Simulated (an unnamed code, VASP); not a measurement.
**Two plane-wave programs on C**

```
C
1.0
     1.92608    0.00000    0.00000
     0.00000    1.92608    0.00000
     0.00000    0.00000    1.92608
C
1
Direct
  0.00000 0.00000 0.00000
```

Alike in both runs: task relaxation of cell and atoms; functional r2SCAN; k mesh 16 × 16 × 16; occupations fermi-dirac, width 0.1 eV; no spin polarisation.

|  | VASP | unnamed code |
| --- | --- | --- |
| version | VASP 6.6.1 | unnamed code |
| potentials or method | VASP PAW PBE potentials, release 64 (C), cutoff 600 eV | plane waves (500 eV) with PAW, scalar-relativistic |
| valence electrons in the cell | 4 | 4 |

|  | VASP | unnamed code | unnamed code less VASP |
| --- | --- | --- | --- |
| relaxed volume (Å³/atom) | 5.54 | 5.54 | 0.000 |
| relaxed length of the cell vector where the two differ most in proportion (Å) | 1.770 | 1.770 | 0.0000 |

VASP's potentials were made for PBE, not for r2SCAN.

Noted on VASP's run: the volume moved by over 15 %.

Cost of the runs:

|  | VASP | unnamed code |
| --- | --- | --- |
| wall time | not given | 12 s |
| run on | 1 core | 1 thread |
| processor | Intel Xeon 6975P-C (Granite Rapids) | Intel Xeon Platinum 8259CL (Skylake/Cascade Lake) |
| launch command | `mpirun -np 1 vasp_std > vasp.out` | `dft run input.yaml --threads 1 --pin off --max-ram 3584MiB --backend cpu --events-out ev --progress --plain --runs-dir out` |

Each time is that of a single run on a host shared with other jobs, which can slow it. The unnamed code's time covers its whole relaxation, of 8 steps. The unnamed code was a development build.
